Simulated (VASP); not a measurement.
# Co (P6_3/mmc) in VASP: single point with PBE

Aim: the single point of Co with PBE.

All numbers are computed with VASP 6.6.1; they aren't measurements. Logs are shortened: lines on timing, memory, paths and dates and some standing lists are left out, and cuts for length are marked.

## (1) The cell of the first run

Symmetry: P6_3/mmc, No. 194, hexagonal system. Conventional cell: a = 2.541 Å, b = 2.541 Å, c = 4.113 Å, α = 90.00°, β = 90.00°, γ = 120.00°. Within 3.3 Å of Co (site symmetry -6m2) lie 12 Co at 2.53 to 2.54 Å.

## (2) Single point, PBE, collinear spin, ferromagnetic start (11.50 Å³/atom)

INCAR

```
PREC     = Accurate       # precision mode
ENCUT    = 520            # plane-wave cutoff, eV
EDIFF    = 1E-6           # SCF threshold, eV
ISMEAR   = 0              # smearing method
SIGMA    = 0.1            # smearing width, eV
LREAL    = F              # projectors in reciprocal space
LASPH    = T              # aspherical terms in the spheres
NELM     = 150            # most SCF steps
ALGO     = Normal         # electronic algorithm
ISIF     = 2              # what is computed and relaxed
LWAVE    = F              # write WAVECAR
LCHARG   = F              # write CHGCAR
ISPIN    = 2              # spin polarisation
MAGMOM   = 1.84 1.84      # initial moments
LORBIT   = 11             # projections on sites
LMAXMIX  = 4              # l up to which the mixer works
GGA      = PE             # functional
NBANDS   = 20             # bands
```

KPOINTS

```
regular mesh
0
Gamma
  18 18 10
```

POSCAR

```
Co
1.0
    2.5411549999      0.0000000000      0.0000000000
   -1.2705774999      2.2007047849      0.0000000000
    0.0000000000      0.0000000000      4.1127950293
Co
2
Direct
    0.3333333333      0.6666666667      0.2500000000
    0.6666666667      0.3333333333      0.7500000000
```

Potentials or basis: VASP PAW PBE potentials, release 64 (Co).

On the command line:

```console
> cat potpaw_PBE.64/Co/POTCAR > POTCAR
> mpirun -np 1 vasp_std > vasp.out
```

OUTCAR:

```text
PREC = Accurate
   ENCUT = 520
   EDIFF = 1E-6
   ISMEAR = 0
   LREAL = F
   LASPH = T
   NELM = 150
   ISIF = 2
   ISPIN = 2
   LORBIT = 11
   GGA = PE

 ion  position               nearest neighbor table
   1  0.333  0.667  0.250-   2 2.53   2 2.53   2 2.53   2 2.53   2 2.53   2 2.53
   2  0.667  0.333  0.750-   1 2.53   1 2.53   1 2.53   1 2.53   1 2.53   1 2.53

  LATTYP: Found a hexagonal cell.
 ALAT       =     2.5411549999
 C/A-ratio  =     1.6184746816

  Lattice vectors:

 A1 = (   2.5411549999,   0.0000000000,   0.0000000000)
 A2 = (  -1.2705774999,   2.2007047849,   0.0000000000)
 A3 = (   0.0000000000,   0.0000000000,   4.1127950293)

Analysis of symmetry for initial positions (statically):
=====================================================================
 Subroutine PRICEL returns:
 Original cell was already a primitive cell.

 Routine SETGRP: Setting up the symmetry group for a
 hexagonal supercell.

 Subroutine GETGRP returns: Found 24 space group operations
 (whereof 12 operations were pure point group operations)
 out of a pool of 24 trial point group operations.

The static configuration has the point symmetry D_3d.
 The point group associated with its full space group is D_6h.

Analysis of symmetry for dynamics (positions and initial velocities):
=====================================================================
 Subroutine PRICEL returns:
 Original cell was already a primitive cell.

 Routine SETGRP: Setting up the symmetry group for a
 hexagonal supercell.

 Subroutine GETGRP returns: Found 24 space group operations
 (whereof 12 operations were pure point group operations)
 out of a pool of 24 trial point group operations.

The dynamic configuration has the point symmetry D_3d.
 The point group associated with its full space group is D_6h.

Analysis of structural, dynamic, and magnetic symmetry:
=====================================================================
 Subroutine PRICEL returns:
 Original cell was already a primitive cell.

 Routine SETGRP: Setting up the symmetry group for a
 hexagonal supercell.

 Subroutine GETGRP returns: Found 24 space group operations
 (whereof 12 operations were pure point group operations)
 out of a pool of 24 trial point group operations.

The overall configuration has the point symmetry D_3d.
 The point group associated with its full space group is D_6h.

 Subroutine INISYM returns: Found 24 space group operations
 (whereof 12 operations are pure point group operations),
 and found     1 'primitive' translations

----------------------------------------------------------------------------------------

                                     Primitive cell

  volume of cell :      23.0001

  direct lattice vectors                    reciprocal lattice vectors
     2.541155000  0.000000000  0.000000000     0.393521843  0.227199942  0.000000000
    -1.270577500  2.200704785  0.000000000     0.000000000  0.454399884  0.000000000
     0.000000000  0.000000000  4.112795029     0.000000000  0.000000000  0.243143651

  length of vectors
     2.541155000  2.541155000  4.112795029     0.454399884  0.454399884  0.243143651

  position of ions in fractional coordinates (direct lattice)
     0.333333333  0.666666667  0.250000000
     0.666666667  0.333333333  0.750000000

  ion indices of the primitive-cell ions
   primitive index   ion index
                 1           1
                 2           2

----------------------------------------------------------------------------------------

 KPOINTS: regular mesh

Automatic generation of k-mesh.
 Grid dimensions read from file:
 generate k-points for:   18   18   10

 Generating k-lattice:

  Cartesian coordinates                     Fractional coordinates (reciprocal lattice)
     0.021862325  0.012622219  0.000000000     0.055555556  0.000000000  0.000000000
     0.000000000  0.025244438  0.000000000     0.000000000  0.055555556  0.000000000
     0.000000000  0.000000000  0.024314365     0.000000000  0.000000000  0.100000000

  Length of vectors
     0.025244438  0.025244438  0.024314365

  Shift w.r.t. Gamma in fractional coordinates (k-lattice)
     0.000000000  0.000000000  0.000000000

 Subroutine IBZKPT returns following result:
 ===========================================

 Found    222 irreducible k-points:

 Following reciprocal coordinates:
            Coordinates               Weight
  0.000000  0.000000  0.000000      1.000000
  0.055556 -0.000000  0.000000      6.000000
  0.111111 -0.000000  0.000000      6.000000
  0.166667 -0.000000  0.000000      6.000000
  0.222222 -0.000000  0.000000      6.000000
  0.277778  0.000000  0.000000      6.000000
[... 16 lines left out ...]
  0.333333  0.111111  0.000000     12.000000
  0.388889  0.111111  0.000000     12.000000
 [... further k-points ...]
   k-points           NKPTS =    222   k-points in BZ     NKDIM =    222   number of bands    NBANDS=     20
   number of dos      NEDOS =    301   number of ions     NIONS =      2
   total plane-waves  NPLWV =  12800
   dimension x,y,z NGX =    20 NGY =   20 NGZ =   32
   dimension x,y,z NGXF=    40 NGYF=   40 NGZF=   64
   ions per type =               2
   NGX,Y,Z   is equivalent  to a cutoff of  13.08, 13.08, 12.93 a.u.
   NGXF,Y,Z  is equivalent  to a cutoff of  26.17, 26.17, 25.87 a.u.
 SYSTEM =  unknown system
   PREC   = accura    normal or accurate (medium, high low for compatibility)
   ISTART =      0    job   : 0-new  1-cont  2-samecut
   ICHARG =      2    charge: 1-file 2-atom 10-const
   ISPIN  =      2    spin polarized calculation?
   LNONCOLLINEAR =      F non collinear calculations
   LSORBIT =      F    spin-orbit coupling
   LASPH  =      T    aspherical Exc in radial PAW
   ENCUT  =  520.0 eV  38.22 Ry    6.18 a.u.   4.72  4.72  7.65*2*pi/ulx,y,z
   NELM   =    150;   NELMIN=  2; NELMDL= -5     # of ELM steps
   EDIFF  = 0.1E-05   stopping-criterion for ELM
   LREAL  =      F    real-space projection
   EDIFFG = 0.1E-04   stopping-criterion for IOM
   NSW    =      0    number of steps for IOM
   IBRION =     -1    ionic relax: 0-MD 1-quasi-New 2-CG
   NFREE  =      0    steps in history (QN), initial steepest desc. (CG)
   ISIF   =      2    stress and relaxation
   ISYM   =      2    0-nonsym 1-usesym 2-fastsym
   POTIM  = 0.5000    time-step for ionic-motion
   TEBEG  =    0.0;   TEEND  =   0.0 temperature during run
   PSTRESS=    0.0 pullay stress
   NELECT =      18.0000    total number of electrons
   NUPDOWN=      -1.0000    fix difference up-down
   EMIN   =  10.00;   EMAX   =-10.00  energy-range for DOS
   EFERMI =   0.00;   METHOD = LEGACY
   ISMEAR =     0;   SIGMA  =   0.10  broadening in eV -4-tet -1-fermi 0-gaus
   EFERMI_NEDOS =   21; number of points for ismear=-14 and -15
   IALGO  =     38    algorithm
   IMIX   =      4    mixing-type and parameters
     AMIX     =   0.40;   BMIX     =  1.00
     AMIX_MAG =   1.60;   BMIX_MAG =  1.00
  volume/ion in A,a.u.               =      11.50        77.61
  Fermi-wavevector in a.u.,A,eV,Ry     =   1.508652  2.850938 30.967269  2.276030
  Thomas-Fermi vector in A             =   2.619078
   LORBIT       =     11    0 simple, 1 ext, 2 COOP (PROOUT), +10 PAW based schemes
   GGA     = PE    functional components
   LHFCALC =     F    Hartree Fock is set to
   AEXX    =    0.0000 exact exchange contribution
   IVDW    =     0    specifies the selected vdW correction
   LEPSILON=     F    determine dielectric tensor
   LRPA    =     F    only Hartree local field effects (RPA)
 spin polarized calculation
 Gauss-broadening in eV      SIGMA  =   0.10
  energy-cutoff  :      520.00
  volume of cell :       23.00
 maximum number of plane-waves:       646
 NGX is ok and might be reduce to    20
   NGX =  9   NGY =  9   NGZ = 15

 number of electron      18.0000007 magnetization       3.2481504

 Free energy of the ion-electron system (eV)
  ---------------------------------------------------
  ext. energy  EPLUGINS =         0.00000000
  ---------------------------------------------------
  free energy    TOTEN  =       -14.02408567 eV

  energy without entropy =      -14.01438442  energy(sigma->0) =      -14.01923505

 E-fermi :   9.4632     XC(G=0): -13.0650

 val. band max:        9.4594325572   @ k =   0.2222   0.0556   0.3000
 cond. band min:       9.4710006846   @ k =   0.1667  -0.0000   0.2000
 fundamental gap:      0.0115681274
 Fermi energy:         9.4632363993

 spin component 1

 k-point     1 :       0.0000    0.0000    0.0000
  band No.  band energies     occupation
      1       0.8934      1.00000
      2       4.5956      1.00000
      3       6.9233      1.00000
      4       6.9455      1.00000
      5       6.9455      1.00000
      6       7.2264      1.00000
[... 12 lines left out ...]
     19      34.3728      0.00000
     20      34.3728      0.00000
[... 507 lines left out ...]
 k-point    24 :       0.3889    0.1111    0.0000
  band No.  band energies     occupation
      1       5.0254      1.00000
      2       5.2041      1.00000
      3       5.3233      1.00000
      4       6.6642      1.00000
      5       6.7440      1.00000
      6       7.0093      1.00000
[... 12 lines left out ...]
     19      31.0133      0.00000
     20      33.2866      0.00000

 [... further k-points ...]

 spin component 2

 k-point     1 :       0.0000    0.0000    0.0000
  band No.  band energies     occupation
      1       0.8641      1.00000
      2       5.5398      1.00000
      3       8.5688      1.00000
      4       8.6001      1.00000
      5       8.6001      1.00000
      6       8.9332      1.00000
[... 12 lines left out ...]
     19      34.6386      0.00000
     20      34.6386      0.00000
[... 507 lines left out ...]
 k-point    24 :       0.3889    0.1111    0.0000
  band No.  band energies     occupation
      1       5.7684      1.00000
      2       6.4401      1.00000
      3       6.5860      1.00000
      4       7.4986      1.00000
      5       8.3683      1.00000
      6       8.5506      1.00000
[... 12 lines left out ...]
     19      31.3143      0.00000
     20      33.6039      0.00000

 [... further k-points ...]

------------------------ aborting loop because EDIFF is reached ----------------------------------------

  FORCE on cell =-STRESS in cart. coord.  units (eV):
  Direction    XX          YY          ZZ          XY          YZ          ZX
  --------------------------------------------------------------------------------------
  -------------------------------------------------------------------------------------
  Total       -1.6456075     -1.6456075     -1.6442170     -0.0000000     -0.0000000      0.0000000
  in kB     -114.6322568   -114.6322568   -114.5353908     -0.0000000     -0.0000000      0.0000000
  external PRESSURE =    -114.5999681 kB  Pullay stress =       0.0000000 kB

 VOLUME and BASIS-vectors are now :
 -----------------------------------------------------------------------------
  energy-cutoff  :      520.00
  volume of cell :       23.00
      direct lattice vectors                 reciprocal lattice vectors
     2.541155000  0.000000000  0.000000000     0.393521843  0.227199942  0.000000000
    -1.270577500  2.200704785  0.000000000     0.000000000  0.454399884  0.000000000
     0.000000000  0.000000000  4.112795029     0.000000000  0.000000000  0.243143651

 POSITION                                       TOTAL-FORCE (eV/Angst)
 -----------------------------------------------------------------------------------
     -0.00000      1.46714      1.02820        -0.000000     -0.000000      0.000000
      1.27058      0.73357      3.08460         0.000000      0.000000      0.000000
 -----------------------------------------------------------------------------------
    total drift:                               -0.000000      0.000000     -0.000000

  FREE ENERGIE OF THE ION-ELECTRON SYSTEM (eV)
  ---------------------------------------------------
  free  energy   TOTEN  =       -14.0240856748 eV

  energy  without entropy=      -14.0143844189  energy(sigma->0) =      -14.01923505

 total charge

# of ion       s       p       d       tot
------------------------------------------
    1        0.464   0.472   7.229   8.166
    2        0.464   0.472   7.229   8.166
--------------------------------------------------
tot          0.929   0.944  14.458  16.331

 magnetization (x)

# of ion       s       p       d       tot
------------------------------------------
    1       -0.015  -0.055   1.728   1.657
    2       -0.015  -0.055   1.728   1.657
--------------------------------------------------
tot         -0.030  -0.110   3.455   3.315
```

Run time: 2.9 min. Hardware: 1 thread of Intel Xeon Platinum 8375C at 2.90GHz (Ice Lake), shared host; peak memory 0.25 GiB.

Results:

```yaml
Free_energy: -14.0241 eV
Pressure: -11.5 GPa
Net_moment: 3.25 μB per cell
Site_moments: Co +1.66 μB
Valence_electrons_inside_the_program's_atomic_spheres: Co 8.17
```

Caveat: the cell stands under tension.
